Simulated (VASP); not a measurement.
# BAs in VASP: single point with PBE+D3(BJ)

Aim: the single point of BAs with PBE+D3(BJ).

All numbers are computed with VASP 6.6.1; they aren't measurements. Logs are shortened: lines on timing, memory, paths and dates and some standing lists are left out, and cuts for length are marked.

### Step 1. The cell of the first run

The cell holds a slab with vacuum, 4 atoms: a = 3.375 Å, b = 3.375 Å, c = 17.500 Å, α = 90.00°, β = 90.00°, γ = 120.00°.

### Step 2. Single point, PBE+D3(BJ) (layers slid over each other)

Contents of INCAR:

```
SYSTEM = BAs
PREC = Accurate ; ENCUT = 420
EDIFF = 1E-6 ; ISMEAR = 0
SIGMA = 0.05 ; LREAL = .False.
LASPH = .True. ; NELM = 120
ALGO = Normal ; ISIF = 2
LWAVE = .False. ; LCHARG = .False.
LDIPOL = .True. ; IDIPOL = 3
DIPOL = 0.5 0.5 0.352 ; GGA = PE
IVDW = 12 ; NBANDS = 16
GGA_COMPAT = .False. ; NELMDL = -8
```

Contents of KPOINTS:

```
regular mesh
0
Gamma
  9 9 1
  0 0 0
```

Contents of POSCAR:

```
BAs
1.0
    3.3752581671      0.0000000000      0.0000000000
   -1.6876290836      2.9230593170      0.0000000000
    0.0000000000      0.0000000000     17.5000000000
B As
2 2
Direct
    0.3333333333      0.6666666667      0.2571428571
    0.3333333333      1.1666666667      0.4474285714
    0.6666666667      0.3333333333      0.2571428571
    0.6666666667      0.8333333333      0.4474285714
```

Potentials or basis: VASP PAW PBE potentials, release 64 (B, As).

On the command line:

```bash
cat potpaw_PBE.64/B/POTCAR potpaw_PBE.64/As/POTCAR > POTCAR
mpirun -np 1 vasp_std > vasp.out
```

OUTCAR:

```text
SYSTEM = BAs
   PREC = Accurate
   ENCUT = 420
   EDIFF = 1E-6
   ISMEAR = 0
   LREAL = .False.
   LASPH = .True.
   NELM = 120
   ISIF = 2
   GGA = PE
   IVDW = 12
   NELMDL = -8
 IVDW          = 12

 ion  position               nearest neighbor table
   1  0.333  0.667  0.257-   3 1.95   3 1.95   3 1.95
   2  0.333  0.167  0.447-   4 1.95   4 1.95   4 1.95
   3  0.667  0.333  0.257-   1 1.95   1 1.95   1 1.95
   4  0.667  0.833  0.447-   2 1.95   2 1.95   2 1.95

  LATTYP: Found a hexagonal cell.
 ALAT       =     3.3752581671
 C/A-ratio  =     5.1847885802

  Lattice vectors:

 A1 = (   3.3752581671,   0.0000000000,   0.0000000000)
 A2 = (  -1.6876290836,   2.9230593170,   0.0000000000)
 A3 = (   0.0000000000,   0.0000000000,  17.5000000000)

Analysis of symmetry for initial positions (statically):
=====================================================================
 Subroutine PRICEL returns:
 Original cell was already a primitive cell.

 Routine SETGRP: Setting up the symmetry group for a
 hexagonal supercell.

 Subroutine GETGRP returns: Found  4 space group operations
 (whereof  2 operations were pure point group operations)
 out of a pool of 24 trial point group operations.

The static configuration has the point symmetry C_1h.
 The point group associated with its full space group is C_2v.

Analysis of symmetry for dynamics (positions and initial velocities):
=====================================================================
 Subroutine PRICEL returns:
 Original cell was already a primitive cell.

 Routine SETGRP: Setting up the symmetry group for a
 hexagonal supercell.

 Subroutine GETGRP returns: Found  4 space group operations
 (whereof  2 operations were pure point group operations)
 out of a pool of 24 trial point group operations.

The dynamic configuration has the point symmetry C_1h.
 The point group associated with its full space group is C_2v.

 Subroutine INISYM returns: Found  4 space group operations
 (whereof  2 operations are pure point group operations),
 and found     1 'primitive' translations

----------------------------------------------------------------------------------------

                                     Primitive cell

  volume of cell :     172.6564

  direct lattice vectors                    reciprocal lattice vectors
     3.375258167  0.000000000  0.000000000     0.296273633  0.171053662  0.000000000
    -1.687629084  2.923059317  0.000000000     0.000000000  0.342107324  0.000000000
     0.000000000  0.000000000 17.500000000     0.000000000  0.000000000  0.057142857
[... 98 lines left out ...]
   NELECT =      16.0000    total number of electrons
   NUPDOWN=      -1.0000    fix difference up-down
   EMIN   =  10.00;   EMAX   =-10.00  energy-range for DOS
   EFERMI =   0.00;   METHOD = LEGACY
   ISMEAR =     0;   SIGMA  =   0.05  broadening in eV -4-tet -1-fermi 0-gaus
   EFERMI_NEDOS =   21; number of points for ismear=-14 and -15
   IALGO  =     38    algorithm
   IMIX   =      4    mixing-type and parameters
     AMIX     =   0.40;   BMIX     =  1.00
     AMIX_MAG =   1.60;   BMIX_MAG =  1.00
  volume/ion in A,a.u.               =      43.16       291.29
  Fermi-wavevector in a.u.,A,eV,Ry     =   0.740833  1.399972  7.467343  0.548834
  Thomas-Fermi vector in A             =   1.835330
   LORBIT       =      0    0 simple, 1 ext, 2 COOP (PROOUT), +10 PAW based schemes
   GGA     = PE    functional components
   LHFCALC =     F    Hartree Fock is set to
   AEXX    =    0.0000 exact exchange contribution
   IVDW    =    12    specifies the selected vdW correction
   LEPSILON=     F    determine dielectric tensor
   LRPA    =     F    only Hartree local field effects (RPA)
 non-spin polarized calculation
 Gauss-broadening in eV      SIGMA  =   0.05
  energy-cutoff  :      420.00
  volume of cell :      172.66
 maximum number of plane-waves:      3407
   NGX = 11   NGY = 11   NGZ = 59

 dipolmoment           0.000000      0.000000      0.000010 electrons x Angstroem

 number of electron      15.9999998 magnetization

 dipolmoment           0.000000      0.000000     -0.000001 electrons x Angstroem

 Free energy of the ion-electron system (eV)
  ---------------------------------------------------
  ext. energy  EPLUGINS =         0.00000000
  ---------------------------------------------------
  free energy    TOTEN  =       -21.14129684 eV

  energy without entropy =      -21.14129684  energy(sigma->0) =      -21.14129684

 E-fermi :  -1.2231     XC(G=0):  -4.3064

 val. band max:       -1.4543688262   @ k =   0.3333   0.2222   0.0000
 cond. band min:      -0.8862919947   @ k =   0.3333   0.3333   0.0000
 fundamental gap:      0.5680768315
 Fermi energy:        -1.2230911000

 k-point     1 :       0.0000    0.0000    0.0000
  band No.  band energies     occupation
      1     -15.6810      2.00000
      2     -15.2632      2.00000
      3      -6.4764      2.00000
      4      -4.5030      2.00000
      5      -3.2098      2.00000
      6      -3.1493      2.00000
[... 433 lines left out ...]
      3      -9.4292      2.00000
      4      -9.3983      2.00000
      5      -7.0738      2.00000
      6      -6.9219      2.00000
[... 8 lines left out ...]
     15       6.0745      0.00000
     16       6.5893      0.00000

 [... further k-points ...]

------------------------ aborting loop because EDIFF is reached ----------------------------------------

 vacuum level on the upper side and lower side of the slab       (xc-potential included)        -0.098        -0.100

 Edisp (eV)   -0.79422

 E8    (eV) :    -0.3288

  FORCE on cell =-STRESS in cart. coord.  units (eV):
  Direction    XX          YY          ZZ          XY          YZ          ZX
  --------------------------------------------------------------------------------------
  -------------------------------------------------------------------------------------
  Total      -0.02864     0.21311     0.98748    -0.20936     0.00000     0.00000
  in kB      -0.26575     1.97760     9.16339    -1.94280     0.00000     0.00000
  external pressure =        3.63 kB  Pullay stress =        0.00 kB

 VOLUME and BASIS-vectors are now :
 -----------------------------------------------------------------------------
  energy-cutoff  :      420.00
  volume of cell :      172.66
      direct lattice vectors                 reciprocal lattice vectors
     3.375258167  0.000000000  0.000000000     0.296273633  0.171053662  0.000000000
    -1.687629084  2.923059317  0.000000000     0.000000000  0.342107324  0.000000000
     0.000000000  0.000000000 17.500000000     0.000000000  0.000000000  0.057142857

 POSITION                                       TOTAL-FORCE (eV/Angst)
 -----------------------------------------------------------------------------------
     -0.00000      1.94871      4.50000         0.003737      0.002158     -0.101856
      0.84381      0.48718      7.83000         0.003737      0.002158      0.101856
      1.68763      0.97435      4.50000        -0.003737     -0.002158     -0.200929
      0.84381      2.43588      7.83000        -0.003737     -0.002158      0.200929
 -----------------------------------------------------------------------------------
    total drift:                               -0.000001     -0.000002     -0.000019

  FREE ENERGIE OF THE ION-ELECTRON SYSTEM (eV)
  ---------------------------------------------------
  free  energy   TOTEN  =       -21.9355203957 eV

  energy  without entropy=      -21.9355203957  energy(sigma->0) =      -21.93552040

 vacuum level on the upper side and lower side of the slab         3.317         3.315
```

stdout:

```text
POSCAR found type information on POSCAR B As
 POSCAR found :  2 types and       4 ions
 scaLAPACK will be used
 LDA part: xc-table for (Slater+PW92), standard interpolation
 POSCAR, INCAR and KPOINTS ok, starting setup
 FFT: planning ... GRIDC
 FFT: planning ... GRID_SOFT
 FFT: planning ... GRID
 WAVECAR not read
 entering main loop
```

It used 61 s of CPU time on 1 thread of Intel(R) Xeon(R) Processor (Emerald Rapids) (shared host).

What came out:

| Quantity | Value |
| --- | --- |
| Free energy | -21.9355 eV |
| Largest force | 0.201 eV/Å |
| Band gap on the k mesh | 0.57 eV (least direct gap 0.73 eV) |
| Dispersion energy per atom | -0.199 eV |

Forces in eV/Å, atoms in the order of the input:
```
B    0.004  0.002 -0.102
B    0.004  0.002  0.102
As  -0.004 -0.002 -0.201
As  -0.004 -0.002  0.201
```

Levels at points of the mesh, in eV from the valence-band top:
```csv
k point,band 6,band 7,band 8,band 9,band 10,band 11
"(0.00, 0.00, 0.00)",-1.69,-1.63,-1.57,3.52,3.65,3.84
```

Caveat: the cell differs from its parent crystal (layers slid over each other); semilocal functionals underestimate gaps, and a narrow one can read as zero.
